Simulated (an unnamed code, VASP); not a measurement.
## Two plane-wave programs on HgTe

```
Hg Te
1.0
     3.10116   -3.56175    0.00000
     3.10116    3.56175    0.00000
     0.00000    0.00000    6.14743
Hg Te
2 2
Direct
  0.32353 0.67647 0.75000
  0.67647 0.32353 0.25000
  0.77004 0.22996 0.75000
  0.22996 0.77004 0.25000
```

Change from the starting cell: strain +0.050 along x and y, +0.050 along z, atoms carried along.

Alike in both runs: task single point; functional r2SCAN; k mesh 12 × 12 × 8; occupations gaussian, width 0.15 eV; no spin polarisation.

```csv
,VASP,unnamed code
version,VASP 6.6.1,unnamed code
potentials or method,"VASP PAW PBE potentials, release 64 (Hg, Te)","scalar-relativistic, plane waves, PAW"
plane-wave cutoff (eV),520,500
valence electrons in the cell,36,72
```

```tsv
	VASP	unnamed code	unnamed code less VASP
gap on the k mesh at the Fermi level (eV)	none	none	-
pressure (GPa)	-4.9	-5.0	-0.06
traceless stress, the component that is largest in VASP (GPa)	1.24	1.26	+0.022
rms of the force components (eV/Å)	0.122	0.125	+0.0026
```

VASP's potentials were made for PBE, not for r2SCAN. Atom by atom the forces differ by 0.003 eV/Å (rms over components). A gap of «none» marks a metal or a gap that the smearing closes. VASP's potentials hold 36 valence electrons a cell and the unnamed code's 72, so a difference there can come from the potentials and not from the codes.

Neither program's run includes spin-orbit coupling.

Time and hardware:

- unnamed code: 17 s of wall time on 2 threads of an AMD EPYC 9R45 (Zen 5), started by `dft run input.yaml --threads 2 --pin off --max-ram 5120MiB --backend cpu --events-out ev --progress --plain --runs-dir out`.

Each time is that of a single run on a host shared with other jobs, which can slow it. A time includes anything else that the run computed. The unnamed code was a development build.
